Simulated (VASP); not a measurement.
A run of VASP 6.6.1:

The input INCAR:

```
ALGO     = Normal         # electronic algorithm
EDIFF    = 1E-6           # SCF threshold, eV
ENCUT    = 500            # plane-wave cutoff, eV
GGA      = PE             # functional
GGA_COMPAT= F            
ISIF     = 2              # what is computed and relaxed
ISMEAR   = 0              # smearing method
LASPH    = T              # aspherical terms in the spheres
LCHARG   = F              # write CHGCAR
LREAL    = F              # projectors in reciprocal space
LWAVE    = F              # write WAVECAR
NBANDS   = 66             # bands
NELM     = 120            # most SCF steps
PREC     = Accurate       # precision mode
SIGMA    = 0.01           # smearing width, eV
```

KPOINTS

```
k-points
0
Gamma
  5 5 1
```

The input POSCAR:

```
ZnS
1.0
    3.8120000000      0.0000000000      0.0000000000
   -1.9060000000      3.3012888400      0.0000000000
    0.0000000000      0.0000000000     18.6899900000
Zn S
6 6
Direct
    0.0000000000      0.0000000000      0.0000000000
    0.0000000000      0.0000000000      0.5000000000
    0.3333333333      0.6666666667      0.1666666667
    0.6666666667      0.3333333333      0.6666666667
    0.6666666667      0.3333333333      0.3333333333
    0.3333333333      0.6666666667      0.8333333333
    0.0000000000      0.0000000000      0.1250000000
    0.0000000000      0.0000000000      0.6250000000
    0.3333333333      0.6666666667      0.2916700000
    0.6666666667      0.3333333333      0.7916700000
    0.6666666667      0.3333333333      0.4583300000
    0.3333333333      0.6666666667      0.9583300000
```

Potentials or basis: VASP PAW PBE potentials, release 64 (Zn, S).

The run is started by

```bash
$ cat potpaw_PBE.64/Zn/POTCAR potpaw_PBE.64/S/POTCAR > POTCAR
$ mpirun -np 1 vasp_std > vasp.out
```

Hardware: 1 thread of Intel Xeon 8481C (shared host).

**Question.** How long does it take, and how much memory?

**Answer.** It took 3.9 min on 1 thread of Intel Xeon 8481C (shared host), peak memory 0.33 GiB. Counts: scf iterations 16, k points 5.
